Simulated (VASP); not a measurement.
# SiC in VASP: single point with LDA

Aim: the single point of SiC with LDA.

All numbers are computed with VASP 6.6.1; they aren't measurements. Logs are shortened: lines on timing, memory, paths and dates and some standing lists are left out, and cuts for length are marked.

## 1. The cell of the first run

The cell holds a slab with vacuum, 2 atoms: a = 3.022 Å, b = 3.022 Å, c = 22.400 Å, α = 90.00°, β = 90.00°, γ = 120.00°.

## 2. Single point, LDA

INCAR

```
SYSTEM = SiC
  PREC = Accurate
  ENCUT = 520
  EDIFF = 1E-6
  ISMEAR = 0
  SIGMA = 0.04
  LREAL = .False.
  LASPH = .True.
  NELM = 120
  ALGO = Normal
  ISIF = 2
  LWAVE = .False.
  LCHARG = .False.
  LDIPOL = .True.
  IDIPOL = 3
  DIPOL = 0.5 0.5 0.335
  GGA = CA
  NBANDS = 11
  GGA_COMPAT = .False.
  NELMDL = -8
```

KPOINTS

```
Automatic mesh
0
Gamma
  12 12 1
  0 0 0
```

POSCAR

```
SiC
1.0
    3.0216693945      0.0000000000      0.0000000000
   -1.5108346972      2.6168424575      0.0000000000
    0.0000000000      0.0000000000     22.4000000000
Si C
1 1
Direct
    0.3333333333      0.6666666667      0.3348698040
    0.6666666667      0.3333333333      0.3342634357
```

Potentials or basis: VASP PAW LDA potentials, release 64 (Si, C).

Started as:

```
cat potpaw_LDA.64/Si/POTCAR potpaw_LDA.64/C/POTCAR > POTCAR
mpirun -np 1 vasp_std > vasp.out
```

OUTCAR:

```text
SYSTEM = SiC
   PREC = Accurate
   ENCUT = 520
   EDIFF = 1E-6
   ISMEAR = 0
   LREAL = .False.
   LASPH = .True.
   NELM = 120
   ISIF = 2
   GGA = CA
   NELMDL = -8

 ion  position               nearest neighbor table
   1  0.333  0.667  0.335-   2 1.74   2 1.74   2 1.74
   2  0.667  0.333  0.334-   1 1.74   1 1.74   1 1.74

  LATTYP: Found a hexagonal cell.
 ALAT       =     3.0216693945
 C/A-ratio  =     7.4131207209

  Lattice vectors:

 A1 = (   3.0216693945,   0.0000000000,   0.0000000000)
 A2 = (  -1.5108346972,   2.6168424575,   0.0000000000)
 A3 = (   0.0000000000,   0.0000000000,  22.4000000000)

Analysis of symmetry for initial positions (statically):
=====================================================================
 Subroutine PRICEL returns:
 Original cell was already a primitive cell.

 Routine SETGRP: Setting up the symmetry group for a
 hexagonal supercell.

 Subroutine GETGRP returns: Found  6 space group operations
 (whereof  6 operations were pure point group operations)
 out of a pool of 24 trial point group operations.

The static configuration has the point symmetry C_3v.

Analysis of symmetry for dynamics (positions and initial velocities):
=====================================================================
 Subroutine PRICEL returns:
 Original cell was already a primitive cell.

 Routine SETGRP: Setting up the symmetry group for a
 hexagonal supercell.

 Subroutine GETGRP returns: Found  6 space group operations
 (whereof  6 operations were pure point group operations)
 out of a pool of 24 trial point group operations.

The dynamic configuration has the point symmetry C_3v.

 Subroutine INISYM returns: Found  6 space group operations
 (whereof  6 operations are pure point group operations),
 and found     1 'primitive' translations

----------------------------------------------------------------------------------------

                                     Primitive cell

  volume of cell :     177.1220

  direct lattice vectors                    reciprocal lattice vectors
     3.021669394  0.000000000  0.000000000     0.330942889  0.191069966  0.000000000
    -1.510834697  2.616842458  0.000000000     0.000000000  0.382139932  0.000000000
     0.000000000  0.000000000 22.400000000     0.000000000  0.000000000  0.044642857

  length of vectors
     3.021669394  3.021669394 22.400000000     0.382139932  0.382139932  0.044642857

  position of ions in fractional coordinates (direct lattice)
     0.333333333  0.666666667  0.334869804
     0.666666667  0.333333333  0.334263436

  ion indices of the primitive-cell ions
   primitive index   ion index
                 1           1
                 2           2

----------------------------------------------------------------------------------------

 KPOINTS: Automatic mesh

Automatic generation of k-mesh.
 Grid dimensions read from file:
 generate k-points for:   12   12    1

 Generating k-lattice:

  Cartesian coordinates                     Fractional coordinates (reciprocal lattice)
     0.027578574  0.015922497  0.000000000     0.083333333  0.000000000  0.000000000
     0.000000000  0.031844994  0.000000000     0.000000000  0.083333333  0.000000000
     0.000000000  0.000000000  0.044642857     0.000000000  0.000000000  1.000000000

  Length of vectors
     0.031844994  0.031844994  0.044642857

  Shift w.r.t. Gamma in fractional coordinates (k-lattice)
     0.000000000  0.000000000  0.000000000

 Subroutine IBZKPT returns following result:
 ===========================================

 Found     19 irreducible k-points:

 Following reciprocal coordinates:
            Coordinates               Weight
  0.000000  0.000000  0.000000      1.000000
  0.083333 -0.000000  0.000000      6.000000
  0.166667  0.000000  0.000000      6.000000
  0.250000  0.000000  0.000000      6.000000
  0.333333  0.000000  0.000000      6.000000
  0.416667  0.000000  0.000000      6.000000
[... 11 lines left out ...]
  0.333333  0.250000  0.000000     12.000000
  0.333333  0.333333  0.000000      2.000000
   k-points           NKPTS =     19   k-points in BZ     NKDIM =     19   number of bands    NBANDS=     11
   number of dos      NEDOS =    301   number of ions     NIONS =      2
   total plane-waves  NPLWV =  96768
   dimension x,y,z NGX =    24 NGY =   24 NGZ =  168
   dimension x,y,z NGXF=    48 NGYF=   48 NGZF=  336
   ions per type =               1   1
   NGX,Y,Z   is equivalent  to a cutoff of  13.20, 13.20, 12.47 a.u.
   NGXF,Y,Z  is equivalent  to a cutoff of  26.41, 26.41, 24.94 a.u.
 SYSTEM =  SiC
   PREC   = accura    normal or accurate (medium, high low for compatibility)
   ISTART =      0    job   : 0-new  1-cont  2-samecut
   ICHARG =      2    charge: 1-file 2-atom 10-const
   ISPIN  =      1    spin polarized calculation?
   LNONCOLLINEAR =      F non collinear calculations
   LSORBIT =      F    spin-orbit coupling
   LASPH  =      T    aspherical Exc in radial PAW
   ENCUT  =  520.0 eV  38.22 Ry    6.18 a.u.   5.62  5.62 41.65*2*pi/ulx,y,z
   NELM   =    120;   NELMIN=  2; NELMDL= -8     # of ELM steps
   EDIFF  = 0.1E-05   stopping-criterion for ELM
   LREAL  =      F    real-space projection
   EDIFFG = 0.1E-04   stopping-criterion for IOM
   NSW    =      0    number of steps for IOM
   IBRION =     -1    ionic relax: 0-MD 1-quasi-New 2-CG
   NFREE  =      0    steps in history (QN), initial steepest desc. (CG)
   ISIF   =      2    stress and relaxation
   ISYM   =      2    0-nonsym 1-usesym 2-fastsym
   POTIM  = 0.5000    time-step for ionic-motion
   TEBEG  =    0.0;   TEEND  =   0.0 temperature during run
   PSTRESS=    0.0 pullay stress
   NELECT =       8.0000    total number of electrons
   NUPDOWN=      -1.0000    fix difference up-down
   EMIN   =  10.00;   EMAX   =-10.00  energy-range for DOS
   EFERMI =   0.00;   METHOD = LEGACY
   ISMEAR =     0;   SIGMA  =   0.04  broadening in eV -4-tet -1-fermi 0-gaus
   EFERMI_NEDOS =   21; number of points for ismear=-14 and -15
   IALGO  =     38    algorithm
   IMIX   =      4    mixing-type and parameters
     AMIX     =   0.40;   BMIX     =  1.00
     AMIX_MAG =   1.60;   BMIX_MAG =  1.00
  volume/ion in A,a.u.               =      88.56       597.64
  Fermi-wavevector in a.u.,A,eV,Ry     =   0.583016  1.101741  4.624728  0.339908
  Thomas-Fermi vector in A             =   1.628149
   LORBIT       =      0    0 simple, 1 ext, 2 COOP (PROOUT), +10 PAW based schemes
   GGA     = CA    functional components
   LHFCALC =     F    Hartree Fock is set to
   AEXX    =    0.0000 exact exchange contribution
   IVDW    =     0    specifies the selected vdW correction
   LEPSILON=     F    determine dielectric tensor
   LRPA    =     F    only Hartree local field effects (RPA)
 non-spin polarized calculation
 Gauss-broadening in eV      SIGMA  =   0.04
  energy-cutoff  :      520.00
  volume of cell :      177.12
 maximum number of plane-waves:      4811
 NGX is ok and might be reduce to    24
   NGX = 11   NGY = 11   NGZ = 83

 number of electron       7.9999999 magnetization

 dipolmoment           0.000000      0.000000     -0.003413 electrons x Angstroem

 Free energy of the ion-electron system (eV)
  ---------------------------------------------------
  ext. energy  EPLUGINS =         0.00000000
  ---------------------------------------------------
  free energy    TOTEN  =       -15.31831772 eV

  energy without entropy =      -15.31831772  energy(sigma->0) =      -15.31831772

 E-fermi :  -3.4971     XC(G=0):  -2.0188

 val. band max:       -3.7124656859   @ k =   0.3333   0.3333   0.0000
 cond. band min:      -1.1100934696   @ k =   0.5000   0.0000   0.0000
 fundamental gap:      2.6023722162
 Fermi energy:        -3.4971097785

 k-point     1 :       0.0000    0.0000    0.0000
  band No.  band energies     occupation
      1     -17.5632      2.00000
      2      -7.7120      2.00000
      3      -4.9387      2.00000
      4      -4.9387      2.00000
      5      -0.5591      0.00000
      6       1.2101      0.00000
      7       1.5783      0.00000
      8       2.2628      0.00000
      9       2.3277      0.00000
     10       3.5867      0.00000
     11       4.2521      0.00000

 k-point     2 :       0.0833   -0.0000    0.0000
  band No.  band energies     occupation
      1     -17.4423      2.00000
      2      -7.5855      2.00000
      3      -5.4257      2.00000
      4      -5.0786      2.00000
      5      -0.3839      0.00000
      6       1.3456      0.00000
      7       1.7317      0.00000
      8       2.4026      0.00000
      9       2.4856      0.00000
     10       3.6605      0.00000
     11       3.9255      0.00000

 k-point     3 :       0.1667    0.0000    0.0000
  band No.  band energies     occupation
      1     -17.0833      2.00000
      2      -7.2100      2.00000
      3      -6.6237      2.00000
      4      -5.4250      2.00000
      5       0.0573      0.00000
      6       1.7222      0.00000
      7       2.1775      0.00000
      8       2.7196      0.00000
      9       2.7937      0.00000
     10       3.3122      0.00000
     11       4.0149      0.00000

 k-point     4 :       0.2500    0.0000    0.0000
  band No.  band energies     occupation
      1     -16.4991      2.00000
      2      -8.1302      2.00000
      3      -6.6001      2.00000
      4      -5.8350      2.00000
      5       0.5895      0.00000
      6       1.9613      0.00000
      7       2.2906      0.00000
      8       2.9825      0.00000
      9       3.1177      0.00000
     10       3.8774      0.00000
     11       3.9164      0.00000

 k-point     5 :       0.3333    0.0000    0.0000
  band No.  band energies     occupation
      1     -15.7229      2.00000
      2      -9.6773      2.00000
      3      -6.1923      2.00000
      4      -5.7955      2.00000
      5       0.7467      0.00000
      6       0.8976      0.00000
      7       2.5347      0.00000
      8       3.8024      0.00000
      9       4.0418      0.00000
     10       4.7768      0.00000
     11       4.9119      0.00000
[... 141 lines left out ...]
 k-point    16 :       0.4167    0.1667    0.0000
  band No.  band energies     occupation
      1     -14.1093      2.00000
      2     -11.4081      2.00000
      3      -8.0119      2.00000
      4      -4.1620      2.00000
      5      -0.9773      0.00000
      6       2.2522      0.00000
      7       4.5533      0.00000
      8       4.7360      0.00000
      9       6.1994      0.00000
     10       7.1552      0.00000
     11       7.4573      0.00000

 k-point    17 :       0.2500    0.2500    0.0000
  band No.  band energies     occupation
      1     -14.6359      2.00000
      2     -10.3531      2.00000
      3      -8.4585      2.00000
      4      -4.6678      2.00000
      5      -0.1135      0.00000
      6       2.8329      0.00000
      7       4.0723      0.00000
      8       4.1975      0.00000
      9       5.6089      0.00000
     10       5.6764      0.00000
     11       6.1096      0.00000

 k-point    18 :       0.3333    0.2500    0.0000
  band No.  band energies     occupation
      1     -13.9768      2.00000
      2     -10.9803      2.00000
      3      -9.0112      2.00000
      4      -3.9960      2.00000
      5      -0.8178      0.00000
      6       3.3583      0.00000
      7       3.6017      0.00000
      8       4.8589      0.00000
      9       6.7486      0.00000
     10       7.0067      0.00000
     11       7.2921      0.00000

 k-point    19 :       0.3333    0.3333    0.0000
  band No.  band energies     occupation
      1     -13.7124      2.00000
      2     -10.9279      2.00000
      3      -9.5821      2.00000
      4      -3.7125      2.00000
      5      -0.9831      0.00000
      6       3.1430      0.00000
      7       3.8495      0.00000
      8       5.2967      0.00000
      9       7.1620      0.00000
     10       8.2209      0.00000
     11       8.2827      0.00000

------------------------ aborting loop because EDIFF is reached ----------------------------------------

 vacuum level on the upper side and lower side of the slab       (xc-potential included)        -0.047         0.030

  FORCE on cell =-STRESS in cart. coord.  units (eV):
  Direction    XX          YY          ZZ          XY          YZ          ZX
  --------------------------------------------------------------------------------------
  -------------------------------------------------------------------------------------
  Total        1.9658575      1.9658575     -0.0084178      0.0000000      0.0000000      0.0000000
  in kB       17.7823878     17.7823878     -0.0761440      0.0000000      0.0000000      0.0000000
  external PRESSURE =      11.8295439 kB  Pullay stress =       0.0000000 kB

 VOLUME and BASIS-vectors are now :
 -----------------------------------------------------------------------------
  energy-cutoff  :      520.00
  volume of cell :      177.12
      direct lattice vectors                 reciprocal lattice vectors
     3.021669394  0.000000000  0.000000000     0.330942889  0.191069966  0.000000000
    -1.510834697  2.616842458  0.000000000     0.000000000  0.382139932  0.000000000
     0.000000000  0.000000000 22.400000000     0.000000000  0.000000000  0.044642857

 POSITION                                       TOTAL-FORCE (eV/Angst)
 -----------------------------------------------------------------------------------
     -0.00000      1.74456      7.50108         0.000000     -0.000000     -0.078913
      1.51083      0.87228      7.48750         0.000000      0.000000      0.078913
 -----------------------------------------------------------------------------------
    total drift:                                0.000000     -0.000000     -0.000005

  FREE ENERGIE OF THE ION-ELECTRON SYSTEM (eV)
  ---------------------------------------------------
  free  energy   TOTEN  =       -15.3183177209 eV

  energy  without entropy=      -15.3183177209  energy(sigma->0) =      -15.31831772

 vacuum level on the upper side and lower side of the slab         1.497         1.575
```

Wall time 2.1 min (1 thread of Intel Xeon 8259CL, shared host); peak memory 0.24 GiB.

What came out:

| Quantity | Value |
| --- | --- |
| Free energy | -15.3183 eV |
| Largest force | 0.079 eV/Å |
| Band gap on the k mesh | 2.60 eV (least direct gap 2.73 eV) |

Forces in eV/Å, atoms in the order of the input:
```
Si   0.000  0.000 -0.079
C    0.000  0.000  0.079
```
